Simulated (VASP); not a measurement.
# SiCCl2 in VASP: notebook

The runs below take SiCCl2 through single point, relaxation of the atoms, with PBE+D3(BJ).

All numbers are computed with VASP 6.6.1; they aren't measurements. Logs are shortened: lines on timing, memory, paths and dates and some standing lists are left out, and cuts for length are marked.

### Step 1. The cell of the first run

The cell holds a slab with vacuum, 4 atoms: a = 3.250 Å, b = 3.250 Å, c = 32.000 Å, α = 90.00°, β = 90.00°, γ = 120.00°.

### Step 2. Single point, PBE+D3(BJ)

Input file INCAR:

```
PREC = Accurate
ENCUT = 520
EDIFF = 1E-6
ISMEAR = 0
SIGMA = 0.02
LREAL = False
LASPH = True
NELM = 100
ALGO = Normal
ISIF = 2
LWAVE = False
LCHARG = False
LDIPOL = True
IDIPOL = 3
DIPOL = 0.5 0.5 0.497
GGA = PE
IVDW = 12
NBANDS = 19
```

Input file KPOINTS:

```
regular mesh
0
Gamma
  9 9 1
```

Input file POSCAR:

```
SiCCl2
1.0
    3.2496470446      0.0000000000      0.0000000000
   -1.6248235223      2.8142768940      0.0000000000
    0.0000000000      0.0000000000     32.0000000000
C Si Cl
1 1 2
Direct
    0.3333333333      0.6666666667      0.5074592112
    0.6666666667      0.3333333333      0.4903540472
    0.3333333333      0.6666666667      0.5646792321
    0.6666666667      0.3333333333      0.4265700095
```

Potentials or basis: VASP PAW PBE potentials, release 64 (C, Si, Cl).

Run with:

```console
$ cat potpaw_PBE.64/C/POTCAR potpaw_PBE.64/Si/POTCAR potpaw_PBE.64/Cl/POTCAR > POTCAR
$ mpirun -np 1 vasp_std > vasp.out
```

OUTCAR:

```text
PREC = Accurate
   ENCUT = 520
   EDIFF = 1E-6
   ISMEAR = 0
   LREAL = False
   LASPH = True
   NELM = 100
   ISIF = 2
   GGA = PE
   IVDW = 12
 IVDW          = 12

 ion  position               nearest neighbor table
   1  0.333  0.667  0.507-   3 1.83   2 1.95   2 1.95   2 1.95
   2  0.667  0.333  0.490-   1 1.95   1 1.95   1 1.95   4 2.04
   3  0.333  0.667  0.565-   1 1.83
   4  0.667  0.333  0.427-   2 2.04

  LATTYP: Found a hexagonal cell.
 ALAT       =     3.2496470446
 C/A-ratio  =     9.8472232710

  Lattice vectors:

 A1 = (   3.2496470446,   0.0000000000,   0.0000000000)
 A2 = (  -1.6248235223,   2.8142768940,   0.0000000000)
 A3 = (   0.0000000000,   0.0000000000,  32.0000000000)

Analysis of symmetry for initial positions (statically):
=====================================================================
 Subroutine PRICEL returns:
 Original cell was already a primitive cell.

 Routine SETGRP: Setting up the symmetry group for a
 hexagonal supercell.

 Subroutine GETGRP returns: Found  6 space group operations
 (whereof  6 operations were pure point group operations)
 out of a pool of 24 trial point group operations.

The static configuration has the point symmetry C_3v.

Analysis of symmetry for dynamics (positions and initial velocities):
=====================================================================
 Subroutine PRICEL returns:
 Original cell was already a primitive cell.

 Routine SETGRP: Setting up the symmetry group for a
 hexagonal supercell.

 Subroutine GETGRP returns: Found  6 space group operations
 (whereof  6 operations were pure point group operations)
 out of a pool of 24 trial point group operations.

The dynamic configuration has the point symmetry C_3v.

 Subroutine INISYM returns: Found  6 space group operations
 (whereof  6 operations are pure point group operations),
 and found     1 'primitive' translations

----------------------------------------------------------------------------------------

                                     Primitive cell

  volume of cell :     292.6530

  direct lattice vectors                    reciprocal lattice vectors
     3.249647045  0.000000000  0.000000000     0.307725727  0.177665531  0.000000000
    -1.624823522  2.814276894  0.000000000     0.000000000  0.355331063  0.000000000
     0.000000000  0.000000000 32.000000000     0.000000000  0.000000000  0.031250000

  length of vectors
     3.249647045  3.249647045 32.000000000     0.355331063  0.355331063  0.031250000

  position of ions in fractional coordinates (direct lattice)
     0.333333333  0.666666667  0.507459211
     0.666666667  0.333333333  0.490354047
     0.333333333  0.666666667  0.564679232
     0.666666667  0.333333333  0.426570009

  ion indices of the primitive-cell ions
   primitive index   ion index
                 1           1
                 2           2
                 3           3
                 4           4

----------------------------------------------------------------------------------------

 KPOINTS: regular mesh

Automatic generation of k-mesh.
 Grid dimensions read from file:
 generate k-points for:    9    9    1

 Generating k-lattice:

  Cartesian coordinates                     Fractional coordinates (reciprocal lattice)
     0.034191747  0.019740615  0.000000000     0.111111111  0.000000000  0.000000000
     0.000000000  0.039481229  0.000000000     0.000000000  0.111111111  0.000000000
     0.000000000  0.000000000  0.031250000     0.000000000  0.000000000  1.000000000

  Length of vectors
     0.039481229  0.039481229  0.031250000

  Shift w.r.t. Gamma in fractional coordinates (k-lattice)
     0.000000000  0.000000000  0.000000000

 Subroutine IBZKPT returns following result:
 ===========================================

 Found     12 irreducible k-points:

 Following reciprocal coordinates:
            Coordinates               Weight
  0.000000  0.000000  0.000000      1.000000
  0.111111 -0.000000  0.000000      6.000000
  0.222222 -0.000000  0.000000      6.000000
  0.333333 -0.000000  0.000000      6.000000
  0.444444 -0.000000  0.000000      6.000000
  0.111111  0.111111  0.000000      6.000000
  0.222222  0.111111  0.000000     12.000000
  0.333333  0.111111  0.000000     12.000000
  0.444444  0.111111  0.000000      6.000000
  0.222222  0.222222  0.000000      6.000000
  0.333333  0.222222  0.000000     12.000000
  0.333333  0.333333  0.000000      2.000000
   k-points           NKPTS =     12   k-points in BZ     NKDIM =     12   number of bands    NBANDS=     19
   number of dos      NEDOS =    301   number of ions     NIONS =      4
   total plane-waves  NPLWV = 138240
   dimension x,y,z NGX =    24 NGY =   24 NGZ =  240
   dimension x,y,z NGXF=    48 NGYF=   48 NGZF=  480
   ions per type =               1   1   2
   NGX,Y,Z   is equivalent  to a cutoff of  12.28, 12.28, 12.47 a.u.
   NGXF,Y,Z  is equivalent  to a cutoff of  24.56, 24.56, 24.94 a.u.
 SYSTEM =  unknown system
   PREC   = accura    normal or accurate (medium, high low for compatibility)
   ISTART =      0    job   : 0-new  1-cont  2-samecut
   ICHARG =      2    charge: 1-file 2-atom 10-const
   ISPIN  =      1    spin polarized calculation?
   LNONCOLLINEAR =      F non collinear calculations
   LSORBIT =      F    spin-orbit coupling
   LASPH  =      T    aspherical Exc in radial PAW
   ENCUT  =  520.0 eV  38.22 Ry    6.18 a.u.   6.04  6.04 59.50*2*pi/ulx,y,z
   NELM   =    100;   NELMIN=  2; NELMDL= -5     # of ELM steps
   EDIFF  = 0.1E-05   stopping-criterion for ELM
   LREAL  =      F    real-space projection
   EDIFFG = 0.1E-04   stopping-criterion for IOM
   NSW    =      0    number of steps for IOM
   IBRION =     -1    ionic relax: 0-MD 1-quasi-New 2-CG
   NFREE  =      0    steps in history (QN), initial steepest desc. (CG)
   ISIF   =      2    stress and relaxation
   ISYM   =      2    0-nonsym 1-usesym 2-fastsym
   POTIM  = 0.5000    time-step for ionic-motion
   TEBEG  =    0.0;   TEEND  =   0.0 temperature during run
   PSTRESS=    0.0 pullay stress
   NELECT =      22.0000    total number of electrons
   NUPDOWN=      -1.0000    fix difference up-down
   EMIN   =  10.00;   EMAX   =-10.00  energy-range for DOS
   EFERMI =   0.00;   METHOD = LEGACY
   ISMEAR =     0;   SIGMA  =   0.02  broadening in eV -4-tet -1-fermi 0-gaus
   EFERMI_NEDOS =   21; number of points for ismear=-14 and -15
   IALGO  =     38    algorithm
   IMIX   =      4    mixing-type and parameters
     AMIX     =   0.40;   BMIX     =  1.00
     AMIX_MAG =   1.60;   BMIX_MAG =  1.00
  volume/ion in A,a.u.               =      73.16       493.73
  Fermi-wavevector in a.u.,A,eV,Ry     =   0.690926  1.305660  6.495128  0.477378
  Thomas-Fermi vector in A             =   1.772432
   LORBIT       =      0    0 simple, 1 ext, 2 COOP (PROOUT), +10 PAW based schemes
   GGA     = PE    functional components
   LHFCALC =     F    Hartree Fock is set to
   AEXX    =    0.0000 exact exchange contribution
   IVDW    =    12    specifies the selected vdW correction
   LEPSILON=     F    determine dielectric tensor
   LRPA    =     F    only Hartree local field effects (RPA)
 non-spin polarized calculation
 Gauss-broadening in eV      SIGMA  =   0.02
  energy-cutoff  :      520.00
  volume of cell :      292.65
 maximum number of plane-waves:      7980
   NGX = 13   NGY = 13   NGZ =119

 number of electron      21.9999997 magnetization

 dipolmoment           0.000000      0.000000     -0.009099 electrons x Angstroem

 Free energy of the ion-electron system (eV)
  ---------------------------------------------------
  ext. energy  EPLUGINS =         0.00000000
  ---------------------------------------------------
  free energy    TOTEN  =       -19.40100382 eV

  energy without entropy =      -19.40100382  energy(sigma->0) =      -19.40100382

 E-fermi :  -3.0919     XC(G=0):  -2.5032

 val. band max:       -3.2446148289   @ k =   0.0000   0.0000   0.0000
 cond. band min:      -0.9860569268   @ k =   0.0000   0.0000   0.0000
 fundamental gap:      2.2585579022
 Fermi energy:        -3.0918763510

 k-point     1 :       0.0000    0.0000    0.0000
  band No.  band energies     occupation
      1     -20.3555      2.00000
      2     -19.3961      2.00000
      3     -15.8797      2.00000
      4     -10.3093      2.00000
      5      -7.6086      2.00000
      6      -6.1282      2.00000
[... 11 lines left out ...]
     18       2.4611      0.00000
     19       2.7128      0.00000

 k-point     2 :       0.1111   -0.0000    0.0000
  band No.  band energies     occupation
      1     -20.2465      2.00000
      2     -19.3110      2.00000
      3     -15.7475      2.00000
      4     -10.2364      2.00000
      5      -7.6175      2.00000
      6      -6.8977      2.00000
[... 11 lines left out ...]
     18       2.9322      0.00000
     19       2.9481      0.00000

 k-point     3 :       0.2222   -0.0000    0.0000
  band No.  band energies     occupation
      1     -19.9508      2.00000
      2     -19.0839      2.00000
      3     -15.3662      2.00000
      4     -10.1389      2.00000
      5      -8.3662      2.00000
      6      -7.6595      2.00000
[... 11 lines left out ...]
     18       3.5800      0.00000
     19       3.6618      0.00000

 k-point     4 :       0.3333   -0.0000    0.0000
  band No.  band energies     occupation
      1     -19.5718      2.00000
      2     -18.8024      2.00000
      3     -14.7917      2.00000
      4     -10.7207      2.00000
      5      -9.0577      2.00000
      6      -7.9573      2.00000
[... 143 lines left out ...]
     18       4.9460      0.00000
     19       5.1560      0.00000

 k-point    11 :       0.3333    0.2222    0.0000
  band No.  band energies     occupation
      1     -19.1787      2.00000
      2     -18.5140      2.00000
      3     -13.9447      2.00000
      4     -11.4844      2.00000
      5      -9.2837      2.00000
      6      -8.5835      2.00000
[... 11 lines left out ...]
     18       6.0118      0.00000
     19       6.5978      0.00000

 k-point    12 :       0.3333    0.3333    0.0000
  band No.  band energies     occupation
      1     -19.1042      2.00000
      2     -18.4581      2.00000
      3     -13.7221      2.00000
      4     -11.5111      2.00000
      5      -9.7570      2.00000
      6      -8.5081      2.00000
[... 11 lines left out ...]
     18       6.6606      0.00000
     19       6.7833      0.00000

------------------------ aborting loop because EDIFF is reached ----------------------------------------

 vacuum level on the upper side and lower side of the slab       (xc-potential included)        -0.096         0.081

 Edisp (eV)   -0.75447

 E8    (eV) :    -0.2872

  FORCE on cell =-STRESS in cart. coord.  units (eV):
  Direction    XX          YY          ZZ          XY          YZ          ZX
  --------------------------------------------------------------------------------------
  -------------------------------------------------------------------------------------
  Total      -0.03406    -0.03406    -0.26966     0.00000     0.00000    -0.00000
  in kB      -0.18646    -0.18646    -1.47632     0.00000     0.00000    -0.00000
  external pressure =       -0.62 kB  Pullay stress =        0.00 kB

 VOLUME and BASIS-vectors are now :
 -----------------------------------------------------------------------------
  energy-cutoff  :      520.00
  volume of cell :      292.65
      direct lattice vectors                 reciprocal lattice vectors
     3.249647045  0.000000000  0.000000000     0.307725727  0.177665531  0.000000000
    -1.624823522  2.814276894  0.000000000     0.000000000  0.355331063  0.000000000
     0.000000000  0.000000000 32.000000000     0.000000000  0.000000000  0.031250000

 POSITION                                       TOTAL-FORCE (eV/Angst)
 -----------------------------------------------------------------------------------
     -0.00000      1.87618     16.23869         0.000000     -0.000000      0.085378
      1.62482      0.93809     15.69133        -0.000000      0.000000     -0.060789
     -0.00000      1.87618     18.06974         0.000000     -0.000000     -0.075666
      1.62482      0.93809     13.65024        -0.000000     -0.000000      0.051077
 -----------------------------------------------------------------------------------
    total drift:                                0.000000     -0.000000     -0.000097

  FREE ENERGIE OF THE ION-ELECTRON SYSTEM (eV)
  ---------------------------------------------------
  free  energy   TOTEN  =       -20.1554763427 eV

  energy  without entropy=      -20.1554763427  energy(sigma->0) =      -20.15547634

 vacuum level on the upper side and lower side of the slab         2.170         2.350
```

Wall time 77 s (1 thread of AMD EPYC 9R45 (Zen 5), shared host); peak memory 0.36 GiB.

Results:

```
Free energy                : -20.1555 eV
Largest force              : 0.085 eV/Å
Band gap on the k mesh     : 2.26 eV
Dispersion energy per atom : -0.189 eV
```

Forces in eV/Å, atoms in the order of the input:
```
C    0.000  0.000  0.085
Si   0.000  0.000 -0.061
Cl   0.000  0.000 -0.076
Cl   0.000  0.000  0.051
```

### Step 3. Single point, PBE+D3(BJ)

Input file INCAR:

```
  ALGO = Normal
  DIPOL = 0.5 0.5 0.497
  EDIFF = 1E-6
  ENCUT = 520
  GGA = PE
  IDIPOL = 3
  ISIF = 2
  ISMEAR = 0
  IVDW = 12
  LASPH = True
  LCHARG = False
  LDIPOL = True
  LREAL = False
  LWAVE = False
  NBANDS = 19
  NELM = 100
  PREC = Accurate
  SIGMA = 0.02
```

Input file KPOINTS:

```
k-points
0
Gamma
  9 9 1
```

POSCAR is that of step 2.

Potentials or basis: VASP PAW PBE potentials, release 64 (C, Si, Cl).

Run with:

```console
$ cat potpaw_PBE.64/C/POTCAR potpaw_PBE.64/Si/POTCAR potpaw_PBE.64/Cl/POTCAR > POTCAR
$ mpirun -np 1 vasp_std > vasp.out
```

Run time: 79 s. Hardware: 1 thread of AMD EPYC 9R45 (Zen 5), shared host; peak memory 0.36 GiB.

The run converged. Its results:

- Free energy: -20.1555 eV
- Largest force: 0.085 eV/Å
- Band gap on the k mesh: 2.26 eV
- Dispersion energy per atom: -0.189 eV

Forces in eV/Å, atoms in the order of the input:
```
C    0.000  0.000  0.085
Si   0.000  0.000 -0.061
Cl   0.000  0.000 -0.076
Cl   0.000  0.000  0.051
```

Levels at points of the mesh, in eV from the valence-band top:
```csv
k point,band 8,band 9,band 10,band 11,band 12,band 13,band 14,band 15
"(0.00, 0.00, 0.00)",-1.26,-1.26,0.00,0.00,2.26,3.20,4.99,5.43
```

[end of part 1 of 2]
